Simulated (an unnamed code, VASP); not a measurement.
**WS2: VASP beside the unnamed code**

```
CELL_PARAMETERS angstrom
3.18766 0.00000 0.00000
-1.59383 2.76059 0.00000
0.00000 0.00000 14.85690
ATOMIC_POSITIONS crystal
W 0.33333 0.66667 0.25000
W 0.66667 0.33333 0.75000
S 0.33333 0.66667 0.64425
S 0.66667 0.33333 0.14425
S 0.33333 0.66667 0.85575
S 0.66667 0.33333 0.35575
```

Alike in both runs: functional PBE; k mesh 12 × 12 × 4; occupations gaussian, width 0.02 eV; no spin polarisation.

The unnamed code relaxed the structure, and its values are those at the end. VASP's run is a single point on that final structure, the one shown.

|  | VASP | unnamed code |
| --- | --- | --- |
| version | VASP 6.6.1 | unnamed code |
| potentials or method | VASP PAW PBE potentials, release 64 (W_sv, S) | scalar-relativistic, plane waves, PAW |
| plane-wave cutoff (eV) | 520 | 420 |
| valence electrons in the cell | 52 | 52 |

|  | VASP | unnamed code | unnamed code less VASP |
| --- | --- | --- | --- |
| gap on the k mesh at the Fermi level (eV) | 1.64 | 1.63 | -0.014 |
| least direct gap on the mesh (eV) | 1.80 | 1.80 | -0.003 |
| pressure (GPa) | 0.0 | 0.0 | +0.04 |

Spin-orbit coupling is off throughout.

Time and hardware:

|  | VASP | unnamed code |
| --- | --- | --- |
| wall time | not given | 99 s |
| run on | 1 core | 2 threads |
| processor | Intel Xeon 8259CL | Intel Xeon at 2.7 GHz |
| launch command | `mpirun -np 1 vasp_std > vasp.out` | `dft run input.yaml --threads 2 --pin off --max-ram 5120MiB --backend cpu --events-out ev --progress --plain --runs-dir out` |

Each time is that of a single run on a shared host, so it is rough. The unnamed code's time covers its whole relaxation, of 14 steps. The unnamed code was a development build. These times show the scale of the cost.
